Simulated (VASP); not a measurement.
Wanted: the native input for a VASP 6.6.1 run.

* Task: single point
* Functional: r2SCAN
* Potentials or basis: VASP PAW PBE potentials, release 64 (Ti_sv, O)
* Cutoff: 660 eV
* k mesh: 18 × 18 × 10
* Occupations: gaussian, width 0.15 eV
* Spin: no spin polarisation
* Hubbard terms: Ti d U = 4.0 eV
* Dipole correction: no
* Further INCAR settings: ALGO = Normal; EDIFF = 1e-06; NBANDS = 22

Crystal: Ti2O.

```
Ti O
1.0
     2.73131    0.00000    0.00000
    -1.36565    2.36538    0.00000
     0.00000    0.00000    4.49764
Ti O
2 1
Direct
  0.66667 0.33333 0.27076
  0.33333 0.66667 0.72924
  0.00000 0.00000 0.00000
```

This cell differs from its parent crystal: strain -0.080 along x and y, -0.080 along z.

These files were run (other wordings do the same):

POSCAR

```
Ti2O
1.0
    2.7313094894      0.0000000000      0.0000000000
   -1.3656547447      2.3653834034      0.0000000000
    0.0000000000      0.0000000000      4.4976411981
Ti O
2 1
Direct
    0.6666666667      0.3333333333      0.2707615662
    0.3333333333      0.6666666667      0.7292384338
    0.0000000000      0.0000000000      0.0000000000
```

INCAR.step1

```
SYSTEM = Ti2O
  ALGO = Normal
  EDIFF = 1E-5
  ENCUT = 660
  GGA = PE
  GGA_COMPAT = .False.
  ISMEAR = 0
  LASPH = .True.
  LCHARG = .False.
  LDAU = .True.
  LDAUJ = 0 0
  LDAUL = 2 -1
  LDAUTYPE = 2
  LDAUU = 4 0
  LMAXMIX = 4
  LREAL = .False.
  LWAVE = .True.
  NBANDS = 22
  NELM = 200
  PREC = Accurate
  SIGMA = 0.15
```

INCAR.step2

```
SYSTEM = Ti2O
  ALGO = Normal
  EDIFF = 1E-6
  ENCUT = 660
  GGA_COMPAT = .False.
  ISIF = 2
  ISMEAR = 0
  ISTART = 1
  LASPH = .True.
  LCHARG = .False.
  LDAU = .True.
  LDAUJ = 0 0
  LDAUL = 2 -1
  LDAUPRINT = 1
  LDAUTYPE = 2
  LDAUU = 4 0
  LMAXMIX = 4
  LMIXTAU = .True.
  LREAL = .False.
  LWAVE = .False.
  METAGGA = R2SCAN
  NBANDS = 22
  NELM = 200
  PREC = Accurate
  SIGMA = 0.15
```

KPOINTS

```
k-points
0
Gamma
  18 18 10
  0 0 0
```

Potentials or basis: VASP PAW PBE potentials, release 64 (Ti_sv, O).

Run with:

```console
$ cat potpaw_PBE.64/Ti_sv/POTCAR potpaw_PBE.64/O/POTCAR > POTCAR
$ cp INCAR.step1 INCAR
$ mpirun -np 1 vasp_std > vasp.out
$ cp INCAR.step2 INCAR
$ mpirun -np 1 vasp_std > vasp.out
```

It gave:

```yaml
Pressure: 90.8 GPa
Largest_force: 0.883 eV/Å
Band_gap_on_the_k_mesh: zero (bands 15 and 16 overlap by 1.30 eV)
```

Caveat: the cell differs from its parent crystal (strain -0.080 along x and y, -0.080 along z); the cell stands under pressure; the PAW data sets were made with another functional, which shifts forces and pressure a little; U without spin polarisation on a metal has little footing.

It took 33 min on 1 thread of Oxide Virtual Turin-like Processor (shared host), peak memory 0.34 GiB.
